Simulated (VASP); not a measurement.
Here is a VASP 6.6.1 calculation.

The input INCAR:

```
SYSTEM = TaN
PREC = Accurate
ENCUT = 520
EDIFF = 1E-6
ISMEAR = 0
SIGMA = 0.1
LREAL = .FALSE.
LASPH = .TRUE.
NELM = 120
ALGO = Normal
ISIF = 2
LWAVE = .FALSE.
LCHARG = .FALSE.
LDIPOL = .TRUE.
IDIPOL = 3
DIPOL = 0.5 0.5 0.500
GGA = PE
ISYM = 0
NBANDS = 60
GGA_COMPAT = .FALSE.
NELMDL = -8
```

Contents of KPOINTS:

```
Automatic mesh
0
G
  12 9 1
  0 0 0
```

Contents of POSCAR:

```
TaN
1.0
    2.9501846799      0.0000000000      0.0000000000
   -1.4750923400      3.8632593092      0.0000000000
    0.0000000000      0.0000000000     24.9014904014
Ta N
6 6
Direct
    0.4322387421      0.8644774841      0.3011867916
    0.1509252325      0.3018504651      0.3781467432
    0.8696117230      0.7392234460      0.4551066949
    0.5882982135      0.1765964270      0.5320666465
    0.3069847040      0.6139694080      0.6090265982
    0.0256711945      0.0513423889      0.6859865498
    0.7186864905      0.4373729810      0.3140134502
    0.4373729810      0.8747459619      0.3909734018
    0.1560594714      0.3121189429      0.4679333535
    0.8747459619      0.7494919238      0.5448933051
    0.5934324524      0.1868649048      0.6218532568
    0.3121189429      0.6242378857      0.6988132084
```

Potentials or basis: VASP PAW PBE potentials, release 64 (Ta_pv, N).

Launch:

```sh
$ cat potpaw_PBE.64/Ta_pv/POTCAR potpaw_PBE.64/N/POTCAR > POTCAR
$ mpirun -np 1 vasp_std > vasp.out
```

Problem. Estimate the band gap on the k mesh.

Solution. Zero (bands 48 and 49 overlap by 0.54 eV).

Problem. Estimate the largest force.

Solution. 1.776 eV/Å.

Forces in eV/Å, atoms in the order of the input:
```
Ta   0.001  0.265  0.462
Ta   0.002  0.221 -0.617
Ta  -0.001  0.101  0.101
Ta   0.000 -0.082  0.019
Ta  -0.002  0.309  1.126
Ta   0.003 -1.573  0.093
N   -0.002 -0.493  0.436
N    0.000 -0.079 -0.442
N    0.000 -0.020 -0.055
N    0.002  0.051 -0.142
N   -0.006 -0.169  0.018
N    0.002  1.470 -0.998
```

Caveat: spin-orbit coupling is left out, which moves the levels of the heavy elements.

Time and hardware: a run of the PBE single point behind this (12 atoms in its input) took 23 min (wall time) on one MPI rank of Intel Xeon 6975P-C (Granite Rapids). The host was shared with other jobs, which can slow a run.
